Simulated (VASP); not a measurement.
Input of a VASP 6.6.1 run:

File INCAR:

```
ALGO = Normal
DIPOL = 0.5 0.5 0.377
EDIFF = 1E-7
ENCUT = 520
GGA = PE
IDIPOL = 3
ISIF = 2
ISMEAR = 0
IVDW = 12
LASPH = True
LCHARG = False
LDIPOL = True
LREAL = False
LWAVE = False
NBANDS = 36
NELM = 60
PREC = Accurate
SIGMA = 0.1
```

Contents of KPOINTS:

```
k-points
0
Gamma
  9 9 1
```

File POSCAR:

```
Ge
1.0
    4.0226895311      0.0000000000      0.0000000000
   -2.0113447656      3.4837513255      0.0000000000
    0.0000000000      0.0000000000     18.8685220517
Ge
4
Direct
    0.3333333333      0.6666666667      0.2747571332
    0.6666666667      0.3333333333      0.2384924472
    0.0000000000      1.8888888889      0.5150653573
    0.3333333333      1.5555555556      0.4788006714
```

Potentials or basis: VASP PAW PBE potentials, release 64 (Ge_d).

Launch:

```console
$ cat potpaw_PBE.64/Ge_d/POTCAR > POTCAR
$ mpirun -np 1 vasp_std > vasp.out
```

Problem. Predict the largest force.

Solution. 0.262 eV/Å.

Problem. Predict the dispersion energy per atom.

Solution. -0.201 eV.

Problem. What does it give for the band gap on the k mesh?

Solution. 0.09 eV.

Forces in eV/Å, atoms in the order of the input:
```
Ge   0.014 -0.027  0.260
Ge   0.002 -0.003  0.020
Ge  -0.002  0.003 -0.020
Ge  -0.014  0.027 -0.260
```

Caveat: the cell differs from its parent crystal (layers slid over each other).

Timing: the PBE+D3(BJ) single point behind this (4 atoms in its input) needed 7 min of wall time on one MPI rank of Intel Xeon Platinum 8488C (Sapphire Rapids). The host was shared with other jobs.
